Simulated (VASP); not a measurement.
# In16CO24 (a cell with a defect) in VASP: a series of runs, part 2 of 2

VASP 6.6.1. Earlier steps stand in the parts before.

**3. Single point, PBE**

Input file INCAR:

```
SYSTEM = In16CO24
  ALGO = Normal
  EDIFF = 1E-6
  ENCUT = 520
  GGA = PE
  GGA_COMPAT = .False.
  ISIF = 2
  ISMEAR = -1
  LASPH = .True.
  LCHARG = .False.
  LREAL = Auto
  LWAVE = .False.
  NBANDS = 204
  NELM = 120
  PREC = Accurate
  SIGMA = 0.01
```

Input file KPOINTS:

```
Automatic mesh
0
Gamma
  1 1 1
  0.25 0.25 0.25
```

Input file POSCAR:

```
In16CO24
1.0
   -5.1442825100      5.1442825100      5.1442825100
    5.1442825100     -5.1442825100      5.1442825100
    5.1442825100      5.1442825100     -5.1442825100
In O C
16 24 1
Direct
    0.3011587130      0.5574760901      0.7418463105
    0.7293554529      0.4812562287      0.2558975907
    0.0208495548      0.5069581608      0.0042003914
    0.0060335917     -0.0055951437      0.5017132117
    0.7711662399      0.2910877264      0.5327074271
    0.2588294864      0.7262069089      0.4670409324
    0.7940946074      0.0385600907      0.7537776148
    0.2238179956      0.9701225565      0.2547320248
    0.5418038365      0.7530061758      0.2826756690
    0.7593470989      0.7850737187      0.0351423157
    0.5144742721      0.0017461133     -0.0027921289
    0.5257059648      0.5165620268      0.5146113175
    0.2491355204      0.2055950461      1.0048972796
    0.5036544931      0.2546109195      0.7149491679
    0.9723976065      0.2562273743      0.2227169674
    0.0448477508      0.7534492891      0.7881074751
    0.5456318728      0.7868720258      0.5474255145
    0.7957323479      0.5495893732      0.5439168620
    0.4460250765      0.1287044401      0.8559123632
    0.7795134681      0.7350762701      0.2672717716
    0.2414165625      0.4643568846      0.4593561873
    0.2846733237      0.0020588877      0.0537556986
    0.4850338206      0.4745398402      0.2570947450
    0.9674861344      0.7309071756      0.9954544662
    0.7339277135      0.2381615896      0.2611855001
    0.9697665302      0.5152812846      0.2353203771
    0.2320205000      0.9641771210      0.4929755501
    0.0468737865      0.2742123896      0.0205420289
    0.0573100329      0.4912890175      0.7672042685
    0.7414238998      0.9913323170      0.9583757289
    0.2840711017      0.7371499315      0.2292192347
    0.9958816395      0.9582604553      0.7297538564
    0.7598400734      0.2774115724      0.7769628694
    0.2579418019      0.7682556299      0.7180909083
    0.2461309225      0.2912018337      0.7206496713
    0.5031549094      0.7737035227      0.0362755155
    0.0143670181      0.0517751503      0.2781771797
    0.7772507618      0.0422736309      0.4891974722
    0.5596036949      0.5463697794      0.7681084762
    0.4831458022      0.2321986589      0.4603606033
    0.3599649701      0.3565720771      0.8928012781
```

Potentials or basis: VASP PAW PBE potentials, release 64 (In_d, O, C).

On the command line:

```bash
$ cat potpaw_PBE.64/In_d/POTCAR potpaw_PBE.64/O/POTCAR potpaw_PBE.64/C/POTCAR > POTCAR
$ mpirun -np 1 vasp_std > vasp.out
```

Run time: 7.5 min. Hardware: 1 thread of Intel Xeon 8259CL, shared host; peak memory 0.72 GiB.

Results (log left out):

```
Free energy            : -224.9425 eV
Pressure               : 5.4 GPa
Largest force          : 1.754 eV/Å
Band gap on the k mesh : 0.83 eV
```

Forces on the atoms (eV/Å):
```
In   0.001  0.491 -0.068
In   0.005  0.254 -0.038
In   0.020  0.054 -0.050
In   0.134 -0.062  0.090
In  -0.039  0.083 -0.083
In  -0.052 -0.029 -0.028
In   0.004 -0.037  0.000
In   0.047 -0.036 -0.018
In  -0.045  0.034  0.041
In   0.026  0.062  0.047
In  -0.205 -0.050 -0.435
In   0.058 -0.093 -0.016
In   0.038  0.010  0.172
In   0.267 -0.483  0.263
In  -0.019  0.035  0.007
In   0.012  0.050 -0.038
O   -0.085  0.041 -0.075
O   -0.004 -0.136 -0.031
O    1.173  0.451  0.495
O   -0.113 -0.121 -0.015
O   -0.011 -0.027  0.035
O   -0.071  0.019  0.040
O   -0.157 -0.143  0.010
O    0.013 -0.008 -0.030
O   -0.013  0.115  0.016
O    0.011 -0.034 -0.002
O   -0.055  0.207 -0.028
O    0.059 -0.032  0.015
O    0.083 -0.049  0.114
O   -0.037 -0.081  0.027
O    0.029 -0.042  0.031
O   -0.039  0.087 -0.120
O   -0.128  0.020 -0.040
O    0.048 -0.021  0.178
O   -0.917 -1.413 -0.485
O   -0.030  0.058 -0.049
O   -0.084 -0.008  0.012
O    0.045 -0.023 -0.063
O    0.030  0.075 -0.017
O   -0.104 -0.111  0.016
C    0.104  0.891  0.122
```

Stress tensor (GPa, compression positive):
```
 4.21  0.84 -0.32
 0.84  5.40 -0.88
-0.32 -0.88  6.71
```

Levels at points of the mesh, in eV from the valence-band top:
```csv
k point,band 174,band 175,band 176,band 177,band 178,band 179,band 180,band 181,band 182,band 183
"(0.25, 0.25, 0.25)",-2.50,-2.49,-2.40,-2.12,0.00,0.83,0.94,1.16,1.33,1.51
```

Caveat: the k points lie up to 0.86 Å⁻¹ apart, too coarse for converged energies, forces and pressures; spin-orbit coupling is left out, which moves the levels of the heavy elements.

**4. Single point, PBE**

Input file INCAR:

```
  ALGO = Normal
  EDIFF = 1E-6
  ENCUT = 520
  GGA = PE
  GGA_COMPAT = F
  ISIF = 2
  ISMEAR = -1
  LASPH = T
  LCHARG = F
  LREAL = Auto
  LWAVE = F
  NBANDS = 204
  NELM = 120
  PREC = Accurate
  SIGMA = 0.01
```

KPOINTS is that of step 3.

Input file POSCAR:

```
In16CO24
1.0
   -5.1442825100      5.1442825100      5.1442825100
    5.1442825100     -5.1442825100      5.1442825100
    5.1442825100      5.1442825100     -5.1442825100
In O C
16 24 1
Direct
    0.2869123142      0.5320745886      0.7477448979
    0.7655395077      0.5082534824      0.3068074113
    0.0030523207      0.5008329140     -0.0003837270
    0.0024449474      0.0068003652      0.5009162104
    0.7612077082      0.2848253371      0.5365573323
    0.2571485912      0.7192191511      0.4662252696
    0.7836150118      0.0323247216      0.7475280552
    0.2123074497      0.9609175799      0.2386787657
    0.5360482234      0.7481237651      0.2799394274
    0.7518847366      0.7768415697      0.0300687219
    0.5077178392     -0.0037190804      0.0007810613
    0.4972868413      0.4990972006      0.4940990303
    0.2407080089      0.2199614811      0.9698520620
    0.4516963241      0.2345889826      0.6723335068
    0.9689473683      0.2493876449      0.2176469698
    0.0443343653      0.7561130230      0.7890319966
    0.5371691766      0.7711728491      0.5391638182
    0.7768240745      0.5518574251      0.5568992361
    0.6158834578      0.3720808483      1.0198812934
    0.7797130100      0.7384738285      0.2743933672
    0.2308452146      0.4518673878      0.4623411516
    0.2743156110      0.0150395123      0.0402927910
    0.4625014267      0.4599363459      0.2260704963
    0.9579930710      0.7260673365      0.9896010746
    0.7489156151      0.2412765041      0.2814351656
    0.9800793386      0.5158082774      0.2447166340
    0.2161245029      0.9470008676      0.4800141701
    0.0425651195      0.2745540311      0.0110191266
    0.0455067348      0.4971419231      0.7674644603
    0.7379089295      0.9864061684      0.9543056763
    0.2771862737      0.7351789084      0.2206777131
    0.9930822209      0.9568544283      0.7274520777
    0.7397702192      0.2662822264      0.7660391886
    0.2627147707      0.7654957698      0.7217481724
    0.2311778169      0.2723121246      0.7438389110
    0.4988968812      0.7641916035      0.0340824983
    0.0091428688      0.0444509024      0.2700846031
    0.7645990461      0.0342994382      0.4887446393
    0.5418734283      0.5320862520      0.7624608470
    0.4649686317      0.2233159819      0.4366499110
    0.5243114068      0.2026765633      0.9083551479
```

Potentials or basis: VASP PAW PBE potentials, release 64 (In_d, O, C).

On the command line:

```bash
$ cat potpaw_PBE.64/In_d/POTCAR potpaw_PBE.64/O/POTCAR potpaw_PBE.64/C/POTCAR > POTCAR
$ mpirun -np 1 vasp_std > vasp.out
```

OUTCAR:

```text
EDIFF = 1E-6
   ENCUT = 520
   GGA = PE
   ISIF = 2
   ISMEAR = -1
   LASPH = T
   LREAL = Auto
   NELM = 120
   PREC = Accurate

 ion  position               nearest neighbor table
   1  0.287  0.532  0.748-  29 2.14  35 2.18  21 2.22  39 2.23  34 2.24  36 2.24  12 3.38  11 3.39
                            10 3.41  14 3.42  16 3.42   6 3.43   4 3.83   5 3.85  15 3.88   9 3.89
   2  0.766  0.508  0.307-  19 2.09  18 2.09  20 2.13  26 2.15  25 2.26  23 2.39  41 3.03   5 3.30
                            12 3.34   9 3.43  15 3.43  16 3.52   6 3.65   4 3.66  11 3.75  13 3.87
   3  0.003  0.501  1.000-  33 2.19  28 2.19  24 2.20  31 2.20  29 2.22  26 2.23   8 3.35   5 3.37
                            16 3.40   6 3.40   7 3.42  15 3.42  13 3.78  10 3.84   9 3.89   1 3.90
[... 499 lines left out ...]

 VOLUME and BASIS-vectors are now :
 -----------------------------------------------------------------------------
  energy-cutoff  :      520.00
  volume of cell :      544.55
      direct lattice vectors                 reciprocal lattice vectors
    -5.144282510  5.144282510  5.144282510     0.000000000  0.097195284  0.097195284
     5.144282510 -5.144282510  5.144282510     0.097195284  0.000000000  0.097195284
     5.144282510  5.144282510 -5.144282510     0.097195284  0.097195284  0.000000000

 POSITION                                       TOTAL-FORCE (eV/Angst)
 -----------------------------------------------------------------------------------
      5.10780      2.58543      0.36649         0.003171     -0.000204      0.006392
      0.25475      2.90186      4.97445         0.005554     -0.019972     -0.002657
      7.70303      2.58158     -2.55018         0.014241      0.000746     -0.000858
      2.59926      2.55445     -2.52929         0.005377      0.000831      0.005264
      0.30956      5.21085      2.62089        -0.000526     -0.011417      0.003841
      4.77542      0.02137      2.62432         0.004588      0.008644      0.019838
[... 33 lines left out ...]
      1.00312      3.48938      1.29448        -0.012906     -0.002440      0.013795
      3.01826      6.32742     -0.93300        -0.315196     -0.077361     -0.237413
 -----------------------------------------------------------------------------------
    total drift:                                0.003977     -0.013058     -0.004083

  FREE ENERGIE OF THE ION-ELECTRON SYSTEM (eV)
  ---------------------------------------------------
  free  energy   TOTEN  =      -227.3776199254 eV

  energy  without entropy=     -227.3776199254  energy(sigma->0) =     -227.37761993
```

OSZICAR:

```text
N       E                     dE             d eps       ncg     rms          rms(c)
DAV:   1     0.654315252198E+04    0.65432E+04   -0.14893E+05   408   0.248E+03
DAV:   2     0.158883817702E+04   -0.49543E+04   -0.48153E+04   408   0.767E+02
DAV:   3    -0.135864699019E+02   -0.16024E+04   -0.15269E+04   432   0.352E+02
DAV:   4    -0.260088472032E+03   -0.24650E+03   -0.24241E+03   560   0.140E+02
DAV:   5    -0.268196133439E+03   -0.81077E+01   -0.80110E+01   536   0.289E+01    0.442E+01
DAV:   6    -0.227058548237E+03    0.41138E+02   -0.19518E+02   600   0.651E+01    0.368E+01
DAV:   7    -0.227682646578E+03   -0.62410E+00   -0.18243E+01   504   0.122E+01    0.970E+00
DAV:   8    -0.227441742457E+03    0.24090E+00   -0.16763E+00   640   0.442E+00    0.527E+00
DAV:   9    -0.227376469174E+03    0.65273E-01   -0.40353E-01   568   0.338E+00    0.118E+00
DAV:  10    -0.227372637990E+03    0.38312E-02   -0.10904E-01   552   0.168E+00    0.361E-01
DAV:  11    -0.227375685583E+03   -0.30476E-02   -0.18293E-02   608   0.538E-01    0.290E-01
DAV:  12    -0.227376681523E+03   -0.99594E-03   -0.21823E-03   536   0.208E-01    0.204E-01
DAV:  13    -0.227377572960E+03   -0.89144E-03   -0.10071E-03   512   0.242E-01    0.611E-02
DAV:  14    -0.227377612584E+03   -0.39624E-04   -0.22568E-04   592   0.842E-02    0.352E-02
DAV:  15    -0.227377622216E+03   -0.96326E-05   -0.69142E-05   624   0.390E-02    0.249E-02
DAV:  16    -0.227377619677E+03    0.25391E-05   -0.15779E-05   600   0.195E-02    0.861E-03
DAV:  17    -0.227377619925E+03   -0.24820E-06   -0.33647E-06   328   0.136E-02
   1 F= -.22737762E+03 E0= -.22737762E+03  d E =-.636860E-11
```

Run time: 7.2 min. Hardware: 1 thread of Intel Xeon 8259CL, shared host; peak memory 0.72 GiB.

Results:

* Free energy: -227.3776 eV
* Pressure: 4.6 GPa
* Largest force: 0.402 eV/Å
* Band gap on the k mesh: 0.81 eV

Forces in eV/Å, atoms in the order of the input:
```
In   0.003  0.000  0.006
In   0.006 -0.020 -0.003
In   0.014  0.001 -0.001
In   0.005  0.001  0.005
In  -0.001 -0.011  0.004
In   0.005  0.009  0.020
In   0.008 -0.011 -0.005
In  -0.007 -0.002  0.008
In  -0.003 -0.002  0.004
In  -0.007  0.020 -0.016
In   0.011 -0.022  0.013
In  -0.014  0.001  0.015
In  -0.006  0.033  0.017
In   0.018  0.041 -0.018
In  -0.015 -0.013  0.007
In  -0.003  0.011 -0.001
O    0.003  0.009 -0.004
O    0.022  0.004 -0.014
O    0.308  0.058  0.237
O   -0.010 -0.003  0.003
O   -0.001 -0.002 -0.011
O    0.012  0.018  0.011
O   -0.004  0.008  0.007
O   -0.007 -0.018 -0.014
O   -0.008 -0.001 -0.019
O   -0.006 -0.008  0.005
O    0.006  0.007 -0.011
O    0.006  0.000 -0.001
O   -0.009  0.002 -0.005
O    0.002  0.011 -0.010
O   -0.002 -0.003  0.007
O   -0.010 -0.004 -0.003
O    0.016 -0.010 -0.013
O    0.002 -0.005 -0.002
O    0.004 -0.013 -0.003
O    0.009 -0.014 -0.002
O    0.005  0.003  0.008
O   -0.006 -0.008  0.000
O   -0.016  0.014 -0.001
O   -0.013 -0.002  0.014
C   -0.315 -0.077 -0.237
```

Levels at points of the mesh, in eV from the valence-band top:
```
           k point  band 175  band 176  band 177  band 178  band 179  band 180  band 181  band 182
(0.25, 0.25, 0.25)     -2.07     -2.03     -1.99      0.00      0.81      1.55      1.73      1.78
```

Caveat: the k points lie up to 0.86 Å⁻¹ apart, too coarse for converged energies, forces and pressures; spin-orbit coupling is left out, which moves the levels of the heavy elements.

**5. Summary**

```csv
cell,gap on the mesh (eV),pressure (GPa),largest force (eV/Å)
"as given, atomic positions A",0.93,4.5,1.35
"as given, atomic positions B",0.83,5.4,1.75
"as given, atomic positions C",0.81,4.6,0.40
```

Alike in all rows: task single point; level PBE; potentials or basis VASP PAW PBE potentials, release 64 (In_d, O, C); no spin polarisation; k mesh 1 × 1 × 1, shifted; cutoff (eV) 520; smearing fermi-dirac 0.01 eV.

Caveats: all runs use coarse meshes; spin-orbit coupling is left out, which moves the levels of the heavy elements.

Total energies depend on the potentials used, so only differences within one code and one set of settings carry meaning.
